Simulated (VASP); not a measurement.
# Na3SbMo4 (I-43m) in VASP: single point with PBE

Aim: the single point of Na3SbMo4 with PBE.

Everything below comes from runs of VASP 6.6.1. Logs are shortened: lines on timing, memory, paths and dates and some standing lists are left out, and cuts for length are marked.

## Step 1: The cell of the first run

It takes space group I-43m (No. 217, cubic). The conventional cell has a = 6.882 Å, b = 6.882 Å, c = 6.882 Å, α = 90.00°, β = 90.00°, γ = 90.00°. Within 3.0 Å of Sb (site symmetry -43m) lie 4 Mo at 2.27 Å. Within 3.0 Å of Mo (site symmetry 3m) lie 1 Sb at 2.27 Å and 3 Na at 2.82 Å. Na (site symmetry -42m) has 8 Mo at 2.82 to 3.29 Å and 2 Sb at 3.44 Å and 4 Na at 3.44 Å within 3.7 Å.

## Step 2: Single point, PBE

Contents of POSCAR:

```
Na3SbMo4
1.0
   -3.4409350000      3.4409350000      3.4409350000
    3.4409350000     -3.4409350000      3.4409350000
    3.4409350000      3.4409350000     -3.4409350000
Sb Mo Na
1 4 3
Direct
    0.0000000000      0.0000000000      0.0000000000
    0.3804000000      0.3804000000      0.3804000000
    0.6196000000      0.0000000000      0.0000000000
    0.0000000000      0.0000000000      0.6196000000
    0.0000000000      0.6196000000      0.0000000000
    0.0000000000      0.5000000000      0.5000000000
    0.5000000000      0.0000000000      0.5000000000
    0.5000000000      0.5000000000      0.0000000000
```

Contents of INCAR.step1:

```
SYSTEM = Na3SbMo4
ALGO = Normal ; EDIFF = 1E-6
ENCUT = 400 ; GGA = PE
GGA_COMPAT = .False. ; ISIF = 2
ISMEAR = 1 ; LASPH = .True.
LCHARG = .True. ; LMAXMIX = 4
LORBIT = 11 ; LREAL = .False.
LWAVE = .False. ; NBANDS = 51
NEDOS = 2001 ; NELM = 120
PREC = Accurate ; SIGMA = 0.0105
```

Contents of KPOINTS.step1:

```
k-points
0
Gamma
  5 5 5
  0 0 0
```

Contents of INCAR.step2:

```
SYSTEM = Na3SbMo4
ALGO = Normal ; EDIFF = 1E-6
ENCUT = 400 ; GGA = PE
GGA_COMPAT = .False. ; ICHARG = 11
ISIF = 2 ; ISMEAR = -5
LASPH = .True. ; LCHARG = .False.
LMAXMIX = 4 ; LORBIT = 11
LREAL = .False. ; LWAVE = .False.
NBANDS = 51 ; NEDOS = 1001
NELM = 120 ; PREC = Accurate
SIGMA = 0.0105
```

Contents of KPOINTS.step2:

```
k-points
0
Gamma
  8 8 8
  0 0 0
```

Potentials or basis: VASP PAW PBE potentials, release 64 (Sb, Mo_sv, Na_pv).

Started as:

```bash
cat potpaw_PBE.64/Sb/POTCAR potpaw_PBE.64/Mo_sv/POTCAR potpaw_PBE.64/Na_pv/POTCAR > POTCAR
cp INCAR.step1 INCAR
cp KPOINTS.step1 KPOINTS
mpirun -np 1 vasp_std > vasp.out
cp INCAR.step2 INCAR
cp KPOINTS.step2 KPOINTS
mpirun -np 1 vasp_std > vasp.out
```

OUTCAR:

```text
SYSTEM = Na3SbMo4
   EDIFF = 1E-6
   ENCUT = 400
   GGA = PE
   ICHARG = 11
   ISIF = 2
   ISMEAR = -5
   LASPH = .True.
   LORBIT = 11
   LREAL = .False.
   NELM = 120
   PREC = Accurate

 ion  position               nearest neighbor table
   1  0.000  0.000  0.000-   2 2.27   3 2.27   4 2.27   5 2.27
   2  0.380  0.380  0.380-   1 2.27   6 2.82   7 2.82   8 2.82
   3  0.620  0.000  0.000-   1 2.27   6 2.82   7 2.82   8 2.82
   4  0.000  0.000  0.620-   1 2.27   8 2.82   6 2.82   7 2.82
   5  0.000  0.620  0.000-   1 2.27   7 2.82   6 2.82   8 2.82
   6  0.000  0.500  0.500-   3 2.82   4 2.82   5 2.82   2 2.82
   7  0.500  0.000  0.500-   5 2.82   3 2.82   4 2.82   2 2.82
   8  0.500  0.500  0.000-   2 2.82   3 2.82   5 2.82   4 2.82

  LATTYP: Found a body centered cubic cell.
 ALAT       =     6.8818700000

  Lattice vectors:

 A1 = (  -3.4409350000,   3.4409350000,   3.4409350000)
 A2 = (   3.4409350000,  -3.4409350000,   3.4409350000)
 A3 = (   3.4409350000,   3.4409350000,  -3.4409350000)

Analysis of symmetry for initial positions (statically):
=====================================================================
 Subroutine PRICEL returns:
 Original cell was already a primitive cell.

 Routine SETGRP: Setting up the symmetry group for a
 body centered cubic supercell.

 Subroutine GETGRP returns: Found 24 space group operations
 (whereof 24 operations were pure point group operations)
 out of a pool of 48 trial point group operations.

The static configuration has the point symmetry T_d .

Analysis of symmetry for dynamics (positions and initial velocities):
=====================================================================
 Subroutine PRICEL returns:
 Original cell was already a primitive cell.

 Routine SETGRP: Setting up the symmetry group for a
 body centered cubic supercell.

 Subroutine GETGRP returns: Found 24 space group operations
 (whereof 24 operations were pure point group operations)
 out of a pool of 48 trial point group operations.

The dynamic configuration has the point symmetry T_d .

 Subroutine INISYM returns: Found 24 space group operations
 (whereof 24 operations are pure point group operations),
 and found     1 'primitive' translations

----------------------------------------------------------------------------------------

                                     Primitive cell

  volume of cell :     162.9631

  direct lattice vectors                    reciprocal lattice vectors
    -3.440935000  3.440935000  3.440935000     0.000000000  0.145309342  0.145309342
     3.440935000 -3.440935000  3.440935000     0.145309342  0.000000000  0.145309342
     3.440935000  3.440935000 -3.440935000     0.145309342  0.145309342  0.000000000

  length of vectors
     5.959874246  5.959874246  5.959874246     0.205498442  0.205498442  0.205498442

  position of ions in fractional coordinates (direct lattice)
     0.000000000  0.000000000  0.000000000
     0.380400000  0.380400000  0.380400000
     0.619600000  0.000000000  0.000000000
     0.000000000  0.000000000  0.619600000
     0.000000000  0.619600000  0.000000000
     0.000000000  0.500000000  0.500000000
     0.500000000  0.000000000  0.500000000
     0.500000000  0.500000000  0.000000000

  ion indices of the primitive-cell ions
   primitive index   ion index
                 1           1
                 2           2
                 3           3
                 4           4
                 5           5
                 6           6
                 7           7
                 8           8

----------------------------------------------------------------------------------------

 KPOINTS: k-points

Automatic generation of k-mesh.
 Grid dimensions read from file:
 generate k-points for:    8    8    8

 Generating k-lattice:

  Cartesian coordinates                     Fractional coordinates (reciprocal lattice)
     0.000000000  0.018163668  0.018163668     0.125000000  0.000000000  0.000000000
     0.018163668  0.000000000  0.018163668     0.000000000  0.125000000  0.000000000
     0.018163668  0.018163668  0.000000000     0.000000000  0.000000000  0.125000000

  Length of vectors
     0.025687305  0.025687305  0.025687305

  Shift w.r.t. Gamma in fractional coordinates (k-lattice)
     0.000000000  0.000000000  0.000000000

 TETIRR: Found    513 inequivalent tetrahedra from     3072

 Subroutine IBZKPT returns following result:
 ===========================================

 Found     29 irreducible k-points:

 Following reciprocal coordinates:
            Coordinates               Weight
  0.000000  0.000000  0.000000      1.000000
  0.125000  0.000000  0.000000     12.000000
  0.250000  0.000000  0.000000     12.000000
  0.375000  0.000000  0.000000     12.000000
  0.500000  0.000000  0.000000      6.000000
  0.125000  0.125000  0.000000     24.000000
[... 16 lines left out ...]
 -0.250000  0.250000  0.250000      6.000000
 -0.375000  0.375000  0.250000     24.000000
 [... further k-points ...]
   k-points           NKPTS =     29   k-points in BZ     NKDIM =     29   number of bands    NBANDS=     51
   number of dos      NEDOS =   1001   number of ions     NIONS =      8
   total plane-waves  NPLWV =  64000
   dimension x,y,z NGX =    40 NGY =   40 NGZ =   40
   dimension x,y,z NGXF=    80 NGYF=   80 NGZF=   80
   ions per type =               1   4   3
   NGX,Y,Z   is equivalent  to a cutoff of  11.16, 11.16, 11.16 a.u.
   NGXF,Y,Z  is equivalent  to a cutoff of  22.32, 22.32, 22.32 a.u.
 SYSTEM =  Na3SbMo4
   PREC   = accura    normal or accurate (medium, high low for compatibility)
   ISTART =      0    job   : 0-new  1-cont  2-samecut
   ICHARG =     11    charge: 1-file 2-atom 10-const
   ISPIN  =      1    spin polarized calculation?
   LNONCOLLINEAR =      F non collinear calculations
   LSORBIT =      F    spin-orbit coupling
   LASPH  =      T    aspherical Exc in radial PAW
   ENCUT  =  400.0 eV  29.40 Ry    5.42 a.u.   9.72  9.72  9.72*2*pi/ulx,y,z
   NELM   =    120;   NELMIN=  2; NELMDL=  0     # of ELM steps
   EDIFF  = 0.1E-05   stopping-criterion for ELM
   LREAL  =      F    real-space projection
[... 7 lines left out ...]
   TEBEG  =    0.0;   TEEND  =   0.0 temperature during run
   PSTRESS=    0.0 pullay stress
   NELECT =      82.0000    total number of electrons
   NUPDOWN=      -1.0000    fix difference up-down
   EMIN   =  10.00;   EMAX   =-10.00  energy-range for DOS
   EFERMI =   0.00;   METHOD = LEGACY
   ISMEAR =    -5;   SIGMA  =   0.01  broadening in eV -4-tet -1-fermi 0-gaus
   EFERMI_NEDOS =   21; number of points for ismear=-14 and -15
   IALGO  =     38    algorithm
   IMIX   =      4    mixing-type and parameters
     AMIX     =   0.40;   BMIX     =  1.00
     AMIX_MAG =   1.60;   BMIX_MAG =  1.00
  volume/ion in A,a.u.               =      20.37       137.47
  Fermi-wavevector in a.u.,A,eV,Ry     =   1.302116  2.460642 23.068758  1.695506
  Thomas-Fermi vector in A             =   2.433205
   LORBIT       =     11    0 simple, 1 ext, 2 COOP (PROOUT), +10 PAW based schemes
   GGA     = PE    functional components
   LHFCALC =     F    Hartree Fock is set to
   AEXX    =    0.0000 exact exchange contribution
   IVDW    =     0    specifies the selected vdW correction
   LEPSILON=     F    determine dielectric tensor
   LRPA    =     F    only Hartree local field effects (RPA)
 non-spin polarized calculation
 Fermi weights with tetrahedron method with Bloechl corrections
  energy-cutoff  :      400.00
  volume of cell :      162.96
 maximum number of plane-waves:      2988

 number of electron      82.0000082 magnetization

 Free energy of the ion-electron system (eV)
  ---------------------------------------------------
  ext. energy  EPLUGINS =         0.00000000
  ---------------------------------------------------
  free energy    TOTEN  =       -33.18891555 eV

  energy without entropy =      -33.18891555  energy(sigma->0) =      -33.18891555

 E-fermi :   5.8256     XC(G=0): -10.4478

 val. band max:        5.8584090630   @ k =  -0.2500   0.3750   0.1250
 cond. band min:       5.7621523334   @ k =   0.0000   0.0000   0.0000
 fundamental gap:     -0.0962567296
 Fermi energy:         5.8256075228

 k-point     1 :       0.0000    0.0000    0.0000
  band No.  band energies     occupation
      1     -54.5284      2.00000
      2     -54.5140      2.00000
      3     -54.5140      2.00000
      4     -54.5140      2.00000
      5     -28.7934      2.00000
      6     -28.7225      2.00000
[... 43 lines left out ...]
     50       9.2179      0.00000
     51       9.2181      0.00000

 k-point     2 :       0.1250    0.0000    0.0000
  band No.  band energies     occupation
      1     -54.5280      2.00000
      2     -54.5142      2.00000
      3     -54.5142      2.00000
      4     -54.5140      2.00000
      5     -28.7992      2.00000
      6     -28.7228      2.00000
[... 43 lines left out ...]
     50       8.7490      0.00000
     51       8.8185      0.00000

 k-point     3 :       0.2500    0.0000    0.0000
  band No.  band energies     occupation
      1     -54.5268      2.00000
      2     -54.5150      2.00000
      3     -54.5146      2.00000
      4     -54.5140      2.00000
      5     -28.8091      2.00000
      6     -28.7222      2.00000
[... 43 lines left out ...]
     50       8.4174      0.00000
     51       8.4493      0.00000
[... 1027 lines left out ...]
 k-point    23 :      -0.2500    0.2500    0.2500
  band No.  band energies     occupation
      1     -54.5252      2.00000
      2     -54.5153      2.00000
      3     -54.5153      2.00000
      4     -54.5146      2.00000
      5     -28.8218      2.00000
      6     -28.7064      2.00000
[... 43 lines left out ...]
     50       8.1359      0.00000
     51       9.1521      0.00000

 k-point    24 :      -0.3750    0.3750    0.2500
  band No.  band energies     occupation
      1     -54.5238      2.00000
      2     -54.5161      2.00000
      3     -54.5157      2.00000
      4     -54.5148      2.00000
      5     -28.8288      2.00000
      6     -28.7028      2.00000
[... 43 lines left out ...]
     50       8.3152      0.00000
     51       9.1878      0.00000

 [... further k-points ...]
[... 5 lines left out ...]
  --------------------------------------------------------------------------------------
  -------------------------------------------------------------------------------------
  Total       15.2573848     15.2573848     15.2573848      0.0000000      0.0000000      0.0000000
  in kB      150.0034630    150.0034630    150.0034630      0.0000000      0.0000000      0.0000000
  external PRESSURE =     150.0034630 kB  Pullay stress =       0.0000000 kB

 VOLUME and BASIS-vectors are now :
 -----------------------------------------------------------------------------
  energy-cutoff  :      400.00
  volume of cell :      162.96
      direct lattice vectors                 reciprocal lattice vectors
    -3.440935000  3.440935000  3.440935000     0.000000000  0.145309342  0.145309342
     3.440935000 -3.440935000  3.440935000     0.145309342  0.000000000  0.145309342
     3.440935000  3.440935000 -3.440935000     0.145309342  0.145309342  0.000000000

 POSITION                                       TOTAL-FORCE (eV/Angst)
 -----------------------------------------------------------------------------------
      0.00000      0.00000      0.00000         0.000000     -0.000000     -0.000000
      1.30893      1.30893      1.30893         4.472156      4.472156      4.472156
     -2.13200      2.13200      2.13200         4.472156     -4.472156     -4.472156
      2.13200      2.13200     -2.13200        -4.472156     -4.472156      4.472156
      2.13200     -2.13200      2.13200        -4.472156      4.472156     -4.472156
      3.44094      0.00000      0.00000         0.000000     -0.000000     -0.000000
      0.00000      3.44094      0.00000         0.000000     -0.000000     -0.000000
      0.00000      0.00000      3.44094         0.000000     -0.000000     -0.000000
 -----------------------------------------------------------------------------------
    total drift:                                0.000011      0.000011      0.000014

  FREE ENERGIE OF THE ION-ELECTRON SYSTEM (eV)
  ---------------------------------------------------
  free  energy   TOTEN  =       -33.1889155478 eV

  energy  without entropy=      -33.1889155478  energy(sigma->0) =      -33.18891555

 total charge

# of ion       s       p       d       tot
------------------------------------------
    1        1.190   1.672   0.220   3.083
    2        2.262   6.068   4.057  12.386
    3        2.262   6.068   4.057  12.386
    4        2.262   6.068   4.057  12.386
    5        2.262   6.068   4.057  12.386
    6        0.144   6.022   0.000   6.166
    7        0.144   6.022   0.000   6.166
    8        0.144   6.022   0.000   6.166
--------------------------------------------------
tot         10.671  44.009  16.447  71.127
```

Run time: 5 min. Hardware: 1 thread of Intel Xeon 8481C, shared host; peak memory 0.31 GiB.

What came out:

- Valence electrons inside the program's atomic spheres: Sb 3.08; Mo 12.39; Na 6.17

Levels at points of the mesh, in eV from the Fermi level:
| k point | band 38 | band 39 | band 40 | band 41 | band 42 | band 43 | band 44 | band 45 |
| --- | --- | --- | --- | --- | --- | --- | --- | --- |
| (0.00, 0.00, 0.00) | -0.09 | -0.09 | -0.09 | -0.06 | -0.06 | -0.06 | 1.04 | 1.04 |
| (0.50, 0.00, 0.00) | -0.30 | -0.25 | -0.21 | -0.14 | 0.40 | 0.42 | 0.83 | 0.87 |
| (0.50, 0.50, 0.50) | -0.39 | -0.38 | -0.38 | -0.38 | -0.07 | -0.07 | 0.81 | 0.81 |

Caveat: spin-orbit coupling is left out, which moves the levels of the heavy elements.
